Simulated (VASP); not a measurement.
# Au (Fm-3m) in VASP: single point with PBEsol

Aim: the single point of Au with PBEsol.

All numbers are computed with VASP 6.6.1; they aren't measurements. Logs are shortened: lines on timing, memory, paths and dates and some standing lists are left out, and cuts for length are marked.

## 1. The cell of the first run

The structure is cubic, space group Fm-3m (No. 225). The conventional cell has a = 4.081 Å, b = 4.081 Å, c = 4.081 Å, α = 90.00°, β = 90.00°, γ = 90.00°. Au (site symmetry m-3m) has 12 Au at 2.89 Å within 3.8 Å.

## 2. Single point, PBEsol

INCAR reads:

```
  PREC = Accurate
  ENCUT = 500
  EDIFF = 1E-6
  ISMEAR = 1
  SIGMA = 0.1
  LREAL = F
  LASPH = T
  NELM = 120
  ALGO = Normal
  ISIF = 2
  LWAVE = F
  LCHARG = F
  GGA = PS
  NBANDS = 12
  GGA_COMPAT = F
```

KPOINTS reads:

```
Automatic mesh
0
Gamma
  17 17 17
```

POSCAR reads:

```
Au
1.0
    0.0000000000      2.0407316355      2.0407316355
    2.0407316355      0.0000000000      2.0407316355
    2.0407316355      2.0407316355      0.0000000000
Au
1
Direct
    0.0000000000      0.0000000000      0.0000000000
```

Potentials or basis: VASP PAW PBE potentials, release 64 (Au).

Command:

```console
$ cat potpaw_PBE.64/Au/POTCAR > POTCAR
$ mpirun -np 1 vasp_std > vasp.out
```

OUTCAR:

```text
PREC = Accurate
   ENCUT = 500
   EDIFF = 1E-6
   ISMEAR = 1
   LREAL = F
   LASPH = T
   NELM = 120
   ISIF = 2
   GGA = PS

 ion  position               nearest neighbor table
   1  0.000  0.000  0.000-

  LATTYP: Found a face centered cubic cell.
 ALAT       =     4.0814632710

  Lattice vectors:

 A1 = (   0.0000000000,   2.0407316355,   2.0407316355)
 A2 = (   2.0407316355,   0.0000000000,   2.0407316355)
 A3 = (   2.0407316355,   2.0407316355,   0.0000000000)

Analysis of symmetry for initial positions (statically):
=====================================================================
 Subroutine PRICEL returns:
 Original cell was already a primitive cell.

 Routine SETGRP: Setting up the symmetry group for a
 face centered cubic supercell.

 Subroutine GETGRP returns: Found 48 space group operations
 (whereof 48 operations were pure point group operations)
 out of a pool of 48 trial point group operations.

The static configuration has the point symmetry O_h .

Analysis of symmetry for dynamics (positions and initial velocities):
=====================================================================
 Subroutine PRICEL returns:
 Original cell was already a primitive cell.

 Routine SETGRP: Setting up the symmetry group for a
 face centered cubic supercell.

 Subroutine GETGRP returns: Found 48 space group operations
 (whereof 48 operations were pure point group operations)
 out of a pool of 48 trial point group operations.

The dynamic configuration has the point symmetry O_h .

 Subroutine INISYM returns: Found 48 space group operations
 (whereof 48 operations are pure point group operations),
 and found     1 'primitive' translations

----------------------------------------------------------------------------------------

                                     Primitive cell

  volume of cell :      16.9976

  direct lattice vectors                    reciprocal lattice vectors
     0.000000000  2.040731635  2.040731635    -0.245010168  0.245010168  0.245010168
     2.040731635  0.000000000  2.040731635     0.245010168 -0.245010168  0.245010168
     2.040731635  2.040731635  0.000000000     0.245010168  0.245010168 -0.245010168

  length of vectors
     2.886030356  2.886030356  2.886030356     0.424370059  0.424370059  0.424370059

  position of ions in fractional coordinates (direct lattice)
     0.000000000  0.000000000  0.000000000

  ion indices of the primitive-cell ions
   primitive index   ion index
                 1           1

----------------------------------------------------------------------------------------

 KPOINTS: Automatic mesh

Automatic generation of k-mesh.
 Grid dimensions read from file:
 generate k-points for:   17   17   17

 Generating k-lattice:

  Cartesian coordinates                     Fractional coordinates (reciprocal lattice)
    -0.014412363  0.014412363  0.014412363     0.058823529  0.000000000  0.000000000
     0.014412363 -0.014412363  0.014412363     0.000000000  0.058823529  0.000000000
     0.014412363  0.014412363 -0.014412363     0.000000000  0.000000000  0.058823529

  Length of vectors
     0.024962945  0.024962945  0.024962945

  Shift w.r.t. Gamma in fractional coordinates (k-lattice)
     0.000000000  0.000000000  0.000000000

 Subroutine IBZKPT returns following result:
 ===========================================

 Found    165 irreducible k-points:

 Following reciprocal coordinates:
            Coordinates               Weight
  0.000000  0.000000  0.000000      1.000000
  0.058824  0.000000  0.000000      8.000000
  0.117647  0.000000  0.000000      8.000000
  0.176471  0.000000  0.000000      8.000000
  0.235294  0.000000  0.000000      8.000000
  0.294118  0.000000  0.000000      8.000000
[... 16 lines left out ...]
 -0.176471  0.058824  0.000000     24.000000
 -0.117647  0.058824  0.000000     24.000000
 [... further k-points ...]
   k-points           NKPTS =    165   k-points in BZ     NKDIM =    165   number of bands    NBANDS=     12
   number of dos      NEDOS =    301   number of ions     NIONS =      1
   total plane-waves  NPLWV =  13824
   dimension x,y,z NGX =    24 NGY =   24 NGZ =   24
   dimension x,y,z NGXF=    48 NGYF=   48 NGZF=   48
   ions per type =               1
   NGX,Y,Z   is equivalent  to a cutoff of  13.82, 13.82, 13.82 a.u.
   NGXF,Y,Z  is equivalent  to a cutoff of  27.65, 27.65, 27.65 a.u.
 SYSTEM =  unknown system
   PREC   = accura    normal or accurate (medium, high low for compatibility)
   ISTART =      0    job   : 0-new  1-cont  2-samecut
   ICHARG =      2    charge: 1-file 2-atom 10-const
   ISPIN  =      1    spin polarized calculation?
   LNONCOLLINEAR =      F non collinear calculations
   LSORBIT =      F    spin-orbit coupling
   LASPH  =      T    aspherical Exc in radial PAW
   ENCUT  =  500.0 eV  36.75 Ry    6.06 a.u.   5.26  5.26  5.26*2*pi/ulx,y,z
   NELM   =    120;   NELMIN=  2; NELMDL= -5     # of ELM steps
   EDIFF  = 0.1E-05   stopping-criterion for ELM
   LREAL  =      F    real-space projection
   EDIFFG = 0.1E-04   stopping-criterion for IOM
   NSW    =      0    number of steps for IOM
   IBRION =     -1    ionic relax: 0-MD 1-quasi-New 2-CG
   NFREE  =      0    steps in history (QN), initial steepest desc. (CG)
   ISIF   =      2    stress and relaxation
   ISYM   =      2    0-nonsym 1-usesym 2-fastsym
   POTIM  = 0.5000    time-step for ionic-motion
   TEBEG  =    0.0;   TEEND  =   0.0 temperature during run
   PSTRESS=    0.0 pullay stress
   NELECT =      11.0000    total number of electrons
   NUPDOWN=      -1.0000    fix difference up-down
   EMIN   =  10.00;   EMAX   =-10.00  energy-range for DOS
   EFERMI =   0.00;   METHOD = LEGACY
   ISMEAR =     1;   SIGMA  =   0.10  broadening in eV -4-tet -1-fermi 0-gaus
   EFERMI_NEDOS =   21; number of points for ismear=-14 and -15
   IALGO  =     38    algorithm
   IMIX   =      4    mixing-type and parameters
     AMIX     =   0.40;   BMIX     =  1.00
     AMIX_MAG =   1.60;   BMIX_MAG =  1.00
  volume/ion in A,a.u.               =      17.00       114.71
  Fermi-wavevector in a.u.,A,eV,Ry     =   1.416043  2.675934 27.282107  2.005178
  Thomas-Fermi vector in A             =   2.537419
   LORBIT       =      0    0 simple, 1 ext, 2 COOP (PROOUT), +10 PAW based schemes
   GGA     = PS    functional components
   LHFCALC =     F    Hartree Fock is set to
   AEXX    =    0.0000 exact exchange contribution
   IVDW    =     0    specifies the selected vdW correction
   LEPSILON=     F    determine dielectric tensor
   LRPA    =     F    only Hartree local field effects (RPA)
 non-spin polarized calculation
 Methfessel and Paxton  Order N= 1 SIGMA  =   0.10
  energy-cutoff  :      500.00
  volume of cell :       17.00
 maximum number of plane-waves:       445
 NGX is ok and might be reduce to    24

 number of electron      11.0000000 magnetization

 Free energy of the ion-electron system (eV)
  ---------------------------------------------------
  ext. energy  EPLUGINS =         0.00000000
  ---------------------------------------------------
  free energy    TOTEN  =        -3.92290760 eV

  energy without entropy =       -3.92261972  energy(sigma->0) =       -3.92281164

 E-fermi :   9.4596     XC(G=0): -12.9012

 val. band max:        9.4531230851   @ k =  -0.4706   0.1176   0.0588
 cond. band min:       9.4699276816   @ k =  -0.2941   0.2353   0.0000
 fundamental gap:      0.0168045965
 Fermi energy:         9.4596261463

 k-point     1 :       0.0000    0.0000    0.0000
  band No.  band energies     occupation
      1      -0.6274      2.00000
      2       4.6242      2.00000
      3       4.6242      2.00000
      4       4.6242      2.00000
      5       6.1607      2.00000
      6       6.1607      2.00000
      7      23.8179      0.00000
      8      27.8274      0.00000
      9      27.8274      0.00000
     10      27.8274      0.00000
     11      32.7031      0.00000
     12      37.3923      0.00000

 k-point     2 :       0.0588    0.0000    0.0000
  band No.  band energies     occupation
      1      -0.5061      2.00000
      2       4.5837      2.00000
      3       4.6663      2.00000
      4       4.6663      2.00000
      5       6.1412      2.00000
      6       6.1412      2.00000
      7      23.9627      0.00000
      8      27.0342      0.00000
      9      27.9727      0.00000
     10      27.9727      0.00000
     11      33.3732      0.00000
     12      35.9549      0.00000

 k-point     3 :       0.1176    0.0000    0.0000
  band No.  band energies     occupation
      1      -0.1533      2.00000
      2       4.4831      2.00000
      3       4.7742      2.00000
      4       4.7742      2.00000
      5       6.1041      2.00000
      6       6.1041      2.00000
      7      24.2672      0.00000
      8      25.4507      0.00000
      9      28.3800      0.00000
     10      28.3800      0.00000
     11      32.9363      0.00000
     12      35.2339      0.00000
[... 286 lines left out ...]
 k-point    23 :      -0.1765    0.0588    0.0000
  band No.  band energies     occupation
      1       0.7021      2.00000
      2       4.2975      2.00000
      3       4.9455      2.00000
      4       4.9659      2.00000
      5       5.9339      2.00000
      6       6.3691      2.00000
      7      22.5627      0.00000
      8      24.9696      0.00000
      9      27.8699      0.00000
     10      30.2093      0.00000
     11      30.3159      0.00000
     12      33.4304      0.00000

 k-point    24 :      -0.1176    0.0588    0.0000
  band No.  band energies     occupation
      1       0.1133      2.00000
      2       4.3839      2.00000
      3       4.8503      2.00000
      4       4.8767      2.00000
      5       5.9490      2.00000
      6       6.2311      2.00000
      7      24.3215      0.00000
      8      24.9313      0.00000
      9      27.6473      0.00000
     10      29.2584      0.00000
     11      31.7902      0.00000
     12      34.6864      0.00000

 [... further k-points ...]

------------------------ aborting loop because EDIFF is reached ----------------------------------------

  FORCE on cell =-STRESS in cart. coord.  units (eV):
  Direction    XX          YY          ZZ          XY          YZ          ZX
  --------------------------------------------------------------------------------------
  -------------------------------------------------------------------------------------
  Total       -0.0316843     -0.0316843     -0.0316843      0.0000000     -0.0000000      0.0000000
  in kB       -2.9865273     -2.9865273     -2.9865273      0.0000000     -0.0000000      0.0000000
  external PRESSURE =      -2.9865273 kB  Pullay stress =       0.0000000 kB

 VOLUME and BASIS-vectors are now :
 -----------------------------------------------------------------------------
  energy-cutoff  :      500.00
  volume of cell :       17.00
      direct lattice vectors                 reciprocal lattice vectors
     0.000000000  2.040731635  2.040731635    -0.245010168  0.245010168  0.245010168
     2.040731635  0.000000000  2.040731635     0.245010168 -0.245010168  0.245010168
     2.040731635  2.040731635  0.000000000     0.245010168  0.245010168 -0.245010168

 POSITION                                       TOTAL-FORCE (eV/Angst)
 -----------------------------------------------------------------------------------
      0.00000      0.00000      0.00000        -0.000000      0.000000      0.000000
 -----------------------------------------------------------------------------------
    total drift:                                0.000000      0.000000     -0.000000

  FREE ENERGIE OF THE ION-ELECTRON SYSTEM (eV)
  ---------------------------------------------------
  free  energy   TOTEN  =        -3.9229076022 eV

  energy  without entropy=       -3.9226197231  energy(sigma->0) =       -3.92281164
```

Wall time 34 s (1 thread of Intel Xeon 8481C, shared host); peak memory 0.16 GiB.

What came out:

| Item | Value |
| --- | --- |
| Free energy | -3.9229 eV |
| Pressure | -0.3 GPa |
| Band gap on the k mesh | zero (an odd number of electrons rules out a gap without spin polarisation) |

Caveat: the PAW data sets were made with another functional, which shifts forces and pressure a little; spin-orbit coupling is left out, which moves the levels of the heavy elements.
